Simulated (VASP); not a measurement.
# Ag (Pm-3m) in VASP: notebook

Runs on Ag. Level: PBEsol. Tasks: relaxation of cell and atoms, single point.

Everything below comes from runs of VASP 6.6.1. Logs are shortened: lines on timing, memory, paths and dates and some standing lists are left out, and cuts for length are marked.

## (1) The cell of the first run

Symmetry: Pm-3m, No. 221, cubic system. Conventional cell: a = 2.660 Å, b = 2.660 Å, c = 2.660 Å, α = 90.00°, β = 90.00°, γ = 90.00°. Within 3.5 Å of Ag (site symmetry m-3m) lie 6 Ag at 2.66 Å.

This isn't the form of Ag at room conditions, which is fcc.

## (2) Relaxation of cell and atoms, PBEsol, target pressure 20 GPa, at which the enthalpy is minimised

INCAR

```
PREC     = Accurate       # precision mode
ENCUT    = 500            # plane-wave cutoff, eV
EDIFF    = 1E-7           # SCF threshold, eV
ISMEAR   = -1             # smearing method
SIGMA    = 0.05           # smearing width, eV
LREAL    = False          # projectors in reciprocal space
LASPH    = True           # aspherical terms in the spheres
NELM     = 120            # most SCF steps
ALGO     = Normal         # electronic algorithm
ISIF     = 3              # what is computed and relaxed
LWAVE    = False          # write WAVECAR
LCHARG   = False          # write CHGCAR
GGA      = PS             # functional
IBRION   = 2              # ionic algorithm
NSW      = 50             # ionic steps
EDIFFG   = -0.02          # ionic threshold
PSTRESS  = 200.0        
GGA_COMPAT= False        
NELMIN   = 4
```

KPOINTS

```
regular mesh
0
Gamma
  15 15 15
```

POSCAR

```
Ag
1.0
    2.6600000000      0.0000000000      0.0000000000
    0.0000000000      2.6600000000      0.0000000000
    0.0000000000      0.0000000000      2.6600000000
Ag
1
Direct
    0.0000000000      0.0000000000      0.0000000000
```

Potentials or basis: VASP PAW PBE potentials, release 64 (Ag).

On the command line:

```sh
$ cat potpaw_PBE.64/Ag/POTCAR > POTCAR
$ mpirun -np 1 vasp_std > vasp.out
```

OUTCAR:

```text
PREC = Accurate
   ENCUT = 500
   EDIFF = 1E-7
   ISMEAR = -1
   LREAL = False
   LASPH = True
   NELM = 120
   ISIF = 3
   GGA = PS
   IBRION = 2
   NSW = 50
   EDIFFG = -0.02
   PSTRESS = 200.0
   NELMIN = 4

 ion  position               nearest neighbor table
   1  0.000  0.000  0.000-

  LATTYP: Found a simple cubic cell.
 ALAT       =     2.6600000000

  Lattice vectors:

 A1 = (   2.6600000000,   0.0000000000,   0.0000000000)
 A2 = (   0.0000000000,   2.6600000000,   0.0000000000)
 A3 = (   0.0000000000,   0.0000000000,   2.6600000000)

Analysis of symmetry for initial positions (statically):
=====================================================================
 Subroutine PRICEL returns:
 Original cell was already a primitive cell.

 Routine SETGRP: Setting up the symmetry group for a
 simple cubic supercell.

 Subroutine GETGRP returns: Found 48 space group operations
 (whereof 48 operations were pure point group operations)
 out of a pool of 48 trial point group operations.

The static configuration has the point symmetry O_h .

Analysis of symmetry for dynamics (positions and initial velocities):
=====================================================================
 Subroutine PRICEL returns:
 Original cell was already a primitive cell.

 Routine SETGRP: Setting up the symmetry group for a
 simple cubic supercell.

 Subroutine GETGRP returns: Found 48 space group operations
 (whereof 48 operations were pure point group operations)
 out of a pool of 48 trial point group operations.

The dynamic configuration has the point symmetry O_h .

 Subroutine INISYM returns: Found 48 space group operations
 (whereof 48 operations are pure point group operations),
 and found     1 'primitive' translations

----------------------------------------------------------------------------------------

                                     Primitive cell

  volume of cell :      18.8211

  direct lattice vectors                    reciprocal lattice vectors
     2.660000000  0.000000000  0.000000000     0.375939850  0.000000000  0.000000000
     0.000000000  2.660000000  0.000000000     0.000000000  0.375939850  0.000000000
     0.000000000  0.000000000  2.660000000     0.000000000  0.000000000  0.375939850

  length of vectors
     2.660000000  2.660000000  2.660000000     0.375939850  0.375939850  0.375939850

  position of ions in fractional coordinates (direct lattice)
     0.000000000  0.000000000  0.000000000

  ion indices of the primitive-cell ions
   primitive index   ion index
                 1           1

----------------------------------------------------------------------------------------

 KPOINTS: regular mesh

Automatic generation of k-mesh.
 Grid dimensions read from file:
 generate k-points for:   15   15   15

 Generating k-lattice:

  Cartesian coordinates                     Fractional coordinates (reciprocal lattice)
     0.025062657  0.000000000  0.000000000     0.066666667  0.000000000  0.000000000
     0.000000000  0.025062657  0.000000000     0.000000000  0.066666667  0.000000000
     0.000000000  0.000000000  0.025062657     0.000000000  0.000000000  0.066666667

  Length of vectors
     0.025062657  0.025062657  0.025062657

  Shift w.r.t. Gamma in fractional coordinates (k-lattice)
     0.000000000  0.000000000  0.000000000

 Subroutine IBZKPT returns following result:
 ===========================================

 Found    120 irreducible k-points:

 Following reciprocal coordinates:
            Coordinates               Weight
  0.000000  0.000000  0.000000      1.000000
  0.066667  0.000000  0.000000      6.000000
  0.133333  0.000000  0.000000      6.000000
  0.200000  0.000000  0.000000      6.000000
  0.266667  0.000000  0.000000      6.000000
  0.333333  0.000000  0.000000      6.000000
[... 16 lines left out ...]
  0.266667  0.200000  0.000000     24.000000
  0.333333  0.200000  0.000000     24.000000
 [... further k-points ...]
   k-points           NKPTS =    120   k-points in BZ     NKDIM =    120   number of bands    NBANDS=      9
   number of dos      NEDOS =    301   number of ions     NIONS =      1
   total plane-waves  NPLWV =   8000
   dimension x,y,z NGX =    20 NGY =   20 NGZ =   20
   dimension x,y,z NGXF=    40 NGYF=   40 NGZF=   40
   ions per type =               1
   NGX,Y,Z   is equivalent  to a cutoff of  12.50, 12.50, 12.50 a.u.
   NGXF,Y,Z  is equivalent  to a cutoff of  25.00, 25.00, 25.00 a.u.
 SYSTEM =  unknown system
   PREC   = accura    normal or accurate (medium, high low for compatibility)
   ISTART =      0    job   : 0-new  1-cont  2-samecut
   ICHARG =      2    charge: 1-file 2-atom 10-const
   ISPIN  =      1    spin polarized calculation?
   LNONCOLLINEAR =      F non collinear calculations
   LSORBIT =      F    spin-orbit coupling
   LASPH  =      T    aspherical Exc in radial PAW
   ENCUT  =  500.0 eV  36.75 Ry    6.06 a.u.   4.85  4.85  4.85*2*pi/ulx,y,z
   NELM   =    120;   NELMIN=  4; NELMDL= -5     # of ELM steps
   EDIFF  = 0.1E-06   stopping-criterion for ELM
   LREAL  =      F    real-space projection
   EDIFFG = -.2E-01   stopping-criterion for IOM
   NSW    =     50    number of steps for IOM
   IBRION =      2    ionic relax: 0-MD 1-quasi-New 2-CG
   NFREE  =      1    steps in history (QN), initial steepest desc. (CG)
   ISIF   =      3    stress and relaxation
   ISYM   =      2    0-nonsym 1-usesym 2-fastsym
   POTIM  = 0.5000    time-step for ionic-motion
   TEBEG  =    0.0;   TEEND  =   0.0 temperature during run
   PSTRESS=  200.0 pullay stress
   NELECT =      11.0000    total number of electrons
   NUPDOWN=      -1.0000    fix difference up-down
   EMIN   =  10.00;   EMAX   =-10.00  energy-range for DOS
   EFERMI =   0.00;   METHOD = LEGACY
   ISMEAR =    -1;   SIGMA  =   0.05  broadening in eV -4-tet -1-fermi 0-gaus
   EFERMI_NEDOS =   21; number of points for ismear=-14 and -15
   IALGO  =     38    algorithm
   IMIX   =      4    mixing-type and parameters
     AMIX     =   0.40;   BMIX     =  1.00
     AMIX_MAG =   1.60;   BMIX_MAG =  1.00
  volume/ion in A,a.u.               =      18.82       127.01
  Fermi-wavevector in a.u.,A,eV,Ry     =   1.368750  2.586562 25.490191  1.873476
  Thomas-Fermi vector in A             =   2.494686
   LORBIT       =      0    0 simple, 1 ext, 2 COOP (PROOUT), +10 PAW based schemes
   GGA     = PS    functional components
   LHFCALC =     F    Hartree Fock is set to
   AEXX    =    0.0000 exact exchange contribution
   IVDW    =     0    specifies the selected vdW correction
   LEPSILON=     F    determine dielectric tensor
   LRPA    =     F    only Hartree local field effects (RPA)
 conjugate gradient relaxation of ions
 non-spin polarized calculation
  energy-cutoff  :      500.00
  volume of cell :       18.82
 maximum number of plane-waves:       487
 NGX is ok and might be reduce to    20

--------------------------------------- Ionic step        1  -------------------------------------------

 number of electron      10.9999994 magnetization

 Free energy of the ion-electron system (eV)
  ---------------------------------------------------
  ext. energy  EPLUGINS =         0.00000000
  ---------------------------------------------------
  free energy    TOTEN  =        -2.90859498 eV

  energy without entropy =       -2.90663830  energy(sigma->0) =       -2.90761664

------------------------ aborting loop because EDIFF is reached ----------------------------------------

  FORCE on cell =-STRESS in cart. coord.  units (eV):
  Direction    XX          YY          ZZ          XY          YZ          ZX
  --------------------------------------------------------------------------------------
  -------------------------------------------------------------------------------------
  Total        0.2878067      0.2878067      0.2878067     -0.0000000      0.0000000     -0.0000000
  in kB       24.5000303     24.5000303     24.5000303     -0.0000000      0.0000000     -0.0000000
  external PRESSURE =    -175.4999697 kB  Pullay stress =     200.0000000 kB
[... 22 lines left out ...]
  enthalpy is  TOTEN    =        -0.5591551751 eV   P V=        2.3494398089

--------------------------------------- Ionic step        2  -------------------------------------------

 number of electron      10.9999995 magnetization

 E-fermi :  11.4609     XC(G=0): -13.6357

 val. band max:       11.4316616684   @ k =   0.4000   0.2667   0.0667
 cond. band min:      11.4746188193   @ k =   0.3333   0.3333   0.1333
 fundamental gap:      0.0429571509
 Fermi energy:        11.4609062261

 k-point     1 :       0.0000    0.0000    0.0000
  band No.  band energies     occupation
      1       2.2138      2.00000
      2       3.1571      2.00000
      3       3.1571      2.00000
      4       8.9128      2.00000
      5       8.9128      2.00000
      6       8.9128      2.00000
      7      28.5430      0.00000
      8      28.5430      0.00000
      9      28.5430      0.00000
[... 384 lines left out ...]
  enthalpy is  TOTEN    =        -0.6942299050 eV   P V=        2.0791996272

--------------------------------------- Ionic step        5  -------------------------------------------

 number of electron      10.9999994 magnetization

 Free energy of the ion-electron system (eV)
  ---------------------------------------------------
  ext. energy  EPLUGINS =         0.00000000
  ---------------------------------------------------
  free energy    TOTEN  =        -2.76827053 eV

  energy without entropy =       -2.76614929  energy(sigma->0) =       -2.76720991

 E-fermi :   8.3995     XC(G=0): -12.4699

 val. band max:        8.3618032603   @ k =   0.4000   0.2667   0.0667
 cond. band min:       8.7138122105   @ k =   0.4000   0.2000   0.2000
 fundamental gap:      0.3520089502
 Fermi energy:         8.3995077201

 k-point     1 :       0.0000    0.0000    0.0000
  band No.  band energies     occupation
      1       0.6592      2.00000
      2       1.5867      2.00000
      3       1.5867      2.00000
      4       5.8332      2.00000
      5       5.8332      2.00000
      6       5.8332      2.00000
      7      24.0798      0.00000
      8      24.0798      0.00000
      9      24.0798      0.00000
[... 304 lines left out ...]
  FREE ENERGIE OF THE ION-ELECTRON SYSTEM (eV)
  ---------------------------------------------------
  free  energy   TOTEN  =        -2.7682705262 eV

  energy  without entropy=       -2.7661492858  energy(sigma->0) =       -2.76720991

  enthalpy is  TOTEN    =        -0.6942528050 eV   P V=        2.0740177211

 reached required accuracy - stopping structural energy minimisation
```

It took 42 s on 1 thread of Intel Xeon (Emerald Rapids), shared host; peak memory 0.14 GiB.

Results:

* Free energy: -2.7683 eV
* Relaxed volume: 16.61 Å³/atom
* Relaxed cell: a = 2.552 Å, b = 2.552 Å, c = 2.552 Å, α = 90.00°, β = 90.00°, γ = 90.00°
* Space group after relaxing (to 0.1 Å): Pm-3m (No. 221)
* Energy change on relaxing (the run minimises the enthalpy): +140.3 meV/atom
* Ionic steps: 5
* Pressure after relaxing: 20.1 GPa
* Band gap on the k mesh: zero (an odd number of electrons rules out a gap without spin polarisation)

Step by step:
```tsv
step	energy change (eV)	largest force (eV/Å)	pressure (GPa)	volume (Å³)
1	0.0000	0.0000	2.45	18.82
2	0.9263	0.0000	77.21	13.75
3	0.1256	0.0000	18.80	16.74
4	0.1352	0.0000	19.65	16.66
5	0.1403	0.0000	20.14	16.61
```

Final structure:
```
CELL_PARAMETERS angstrom
2.55171 0.00000 0.00000
0.00000 2.55171 0.00000
0.00000 0.00000 2.55171
ATOMIC_POSITIONS crystal
Ag 0.00000 0.00000 0.00000
```

Caveat: the cell is relaxed towards a set pressure, so the run minimises the enthalpy, not the energy; the PAW data sets were made with another functional, which shifts forces and pressure a little.

## (3) Single point, PBEsol

This run uses another cell than the first one, of 19.35 Å³/atom.

INCAR

```
SYSTEM = Ag
PREC = Accurate
ENCUT = 500
EDIFF = 1E-6
ISMEAR = -1
SIGMA = 0.05
LREAL = .False.
LASPH = .True.
NELM = 120
ALGO = Normal
ISIF = 2
LWAVE = .False.
LCHARG = .False.
GGA = PS
NBANDS = 12
GGA_COMPAT = .False.
```

KPOINTS

```
Automatic mesh
0
Gamma
  15 15 15
  0 0 0
```

POSCAR

```
Ag
1.0
    2.6847887699      0.0000000000      0.0000000000
    0.0000000000      2.6847887699      0.0000000000
    0.0000000000      0.0000000000      2.6847887699
Ag
1
Direct
    0.0000000000      0.0000000000      0.0000000000
```

Potentials or basis: VASP PAW PBE potentials, release 64 (Ag).

On the command line:

```sh
$ cat potpaw_PBE.64/Ag/POTCAR > POTCAR
$ mpirun -np 1 vasp_std > vasp.out
```

Wall time 12 s (1 thread of Intel Xeon (Emerald Rapids), shared host); peak memory 0.14 GiB.

It converged, with:

* Free energy: -2.9124 eV
* Pressure: -0.2 GPa
* Band gap on the k mesh: zero (an odd number of electrons rules out a gap without spin polarisation)

Levels at points of the mesh, in eV from the Fermi level:
| k point | band 4 | band 5 | band 6 | band 7 | band 8 | band 9 |
| --- | --- | --- | --- | --- | --- | --- |
| (0.00, 0.00, 0.00) | -2.67 | -2.67 | -2.67 | 14.45 | 14.45 | 14.45 |

Caveat: the PAW data sets were made with another functional, which shifts forces and pressure a little.

The gap in the log of VASP goes by the Fermi energy; the results here count the filled bands.